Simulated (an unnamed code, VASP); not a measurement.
Two plane-wave programs on B

```xyz
2
Lattice="-2.4291 2.6121 0.7866 2.6121 -2.4291 0.7866 1.9404 1.9404 -0.4514" Properties=species:S:1:pos:R:3 pbc="T T T"
B     2.2695   -2.0865    0.7866
B     0.1440    1.9794    0.5609
```

Alike in both runs: task single point; functional LDA; k mesh 22 × 22 × 13; occupations fermi-dirac, width 0.1 eV; no spin polarisation.

```csv
,VASP,unnamed code
version,VASP 6.6.1,unnamed code
potentials or method,"VASP PAW LDA potentials, release 64 (B), cutoff 520 eV","plane waves (420 eV) with PAW, scalar-relativistic"
valence electrons in the cell,6,6
```

The unnamed code gave:

```
pressure (GPa)                                                : 9.0
traceless stress, the component that is largest in VASP (GPa) : 7.70
```

Q: What did VASP give for the same quantities?

A: Pressure (GPa): 9.1; traceless stress, the component that is largest in VASP (GPa): 7.73.

LDA's correlation is that of Perdew and Zunger in VASP and of Perdew and Wang (1992) in the unnamed code.

Run times:

- unnamed code: 6.1 s of wall time on 2 threads of an Arm Neoverse V1.

Each run was timed once on a shared host, so it is rough. A time includes anything else that the run computed. The unnamed code was a development build. These times show the scale of the cost.
